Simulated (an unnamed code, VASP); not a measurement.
**Ga4As3P in VASP and in the unnamed code**

```
Ga P As
1.0
     5.49411    0.00000    0.00000
     0.00000    5.49411    0.00000
     0.00000    0.00000    5.49411
Ga P As
4 1 3
Cartesian
  1.3735 4.1206 1.3735
  1.3735 1.3735 4.1206
  4.1206 4.1206 4.1206
  4.1206 1.3735 1.3735
  0.0000 0.0000 0.0000
  0.0000 2.7471 2.7471
  2.7471 2.7471 0.0000
  2.7471 0.0000 2.7471
```

Alike in both runs: task single point; functional PBE; k mesh 4 × 4 × 4; occupations gaussian, width 0.1 eV; no spin polarisation.

```csv
,VASP,unnamed code
version,VASP 6.6.1,unnamed code
potentials or method,"VASP PAW PBE potentials, release 64 (Ga_d, P, As)","scalar-relativistic, plane waves, PAW"
plane-wave cutoff (eV),520,420
valence electrons in the cell,72,102
```

```tsv
	VASP	unnamed code	unnamed code less VASP
gap on the k mesh at the Fermi level (eV)	1.30	1.29	-0.006
least direct gap on the mesh (eV)	1.30	1.29	-0.006
pressure (GPa)	8.7	8.5	-0.18
```

VASP's potentials hold 72 valence electrons a cell and the unnamed code's 102, so a difference there can come from the potentials and not from the codes.

Time and hardware:

|  | VASP | unnamed code |
| --- | --- | --- |
| wall time | not given | 2.8 s |
| run on | 1 core | 1 thread |
| processor | Intel Xeon 8259CL | AMD EPYC 9R45 (Zen 5) |
| launch command | `mpirun -np 1 vasp_std > vasp.out` | `dft run input.yaml --threads 1 --pin off --max-ram 2560MiB --backend cpu --events-out ev --progress --plain --runs-dir out` |

Each run was timed once on a host shared with other jobs, which can slow it. A run may also have computed things that aren't shown. The unnamed code was a development build.
